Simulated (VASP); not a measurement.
Set up this calculation in VASP 6.6.1, as the native input.

- Task: single point
- Functional: r2SCAN
- Potentials or basis: VASP PAW PBE potentials, release 64 (Pt)
- Cutoff: 520 eV
- k mesh: 24 × 24 × 12
- Occupations: gaussian, width 0.15 eV
- Spin: no spin polarisation
- Dipole correction: no
- Further INCAR settings: ALGO = Normal; EDIFF = 1e-06; NBANDS = 17

Pt:

```
Pt
1.0
     2.65098    0.00000    0.00000
    -1.32549    2.29582    0.00000
     0.00000    0.00000    4.76535
Pt
2
Direct
  0.66667 0.33333 0.75000
  0.33333 0.66667 0.25000
```

This cell differs from its parent crystal: strain -0.030 along x and y, +0.000 along z.

The input as run:

POSCAR

```
Pt
1.0
    2.6509802351      0.0000000000      0.0000000000
   -1.3254901176      2.2958162285      0.0000000000
    0.0000000000      0.0000000000      4.7653532631
Pt
2
Direct
    0.6666666667      0.3333333333      0.7500000000
    0.3333333333      0.6666666667      0.2500000000
```

INCAR.step1

```
SYSTEM = Pt
  ALGO = Normal
  EDIFF = 1E-4
  ENCUT = 520
  GGA = PE
  ISMEAR = 0
  LASPH = .TRUE.
  LCHARG = .FALSE.
  LREAL = .FALSE.
  LWAVE = .TRUE.
  NBANDS = 17
  NELM = 60
  PREC = Accurate
  SIGMA = 0.15
```

INCAR.step2

```
SYSTEM = Pt
  ALGO = Normal
  EDIFF = 1E-6
  ENCUT = 520
  ISIF = 2
  ISMEAR = 0
  ISTART = 1
  LASPH = .TRUE.
  LCHARG = .TRUE.
  LELF = .TRUE.
  LMIXTAU = .TRUE.
  LREAL = .FALSE.
  LVHAR = .TRUE.
  LWAVE = .FALSE.
  METAGGA = R2SCAN
  NBANDS = 17
  NELM = 60
  PREC = Accurate
  SIGMA = 0.15
```

KPOINTS

```
k-points
0
G
  24 24 12
  0 0 0
```

Potentials or basis: VASP PAW PBE potentials, release 64 (Pt).

Launch:

```console
$ cat potpaw_PBE.64/Pt/POTCAR > POTCAR
$ cp INCAR.step1 INCAR
$ mpirun -np 1 vasp_std > vasp.out
$ cp INCAR.step2 INCAR
$ mpirun -np 1 vasp_std > vasp.out
```

It gave:

The pressure is 21.9 GPa and the band gap on the k mesh is zero (bands 10 and 11 overlap by 1.69 eV).

Caveat: the cell differs from its parent crystal (strain -0.030 along x and y, +0.000 along z); the stress differs along the axes, from 12 to 27 GPa; the PAW data sets were made with another functional, which shifts forces and pressure a little; spin-orbit coupling is left out, which moves the levels of the heavy elements.

Run time: 15 min on 1 thread of Intel Xeon 8259CL, on a shared host, peak memory 0.29 GiB.
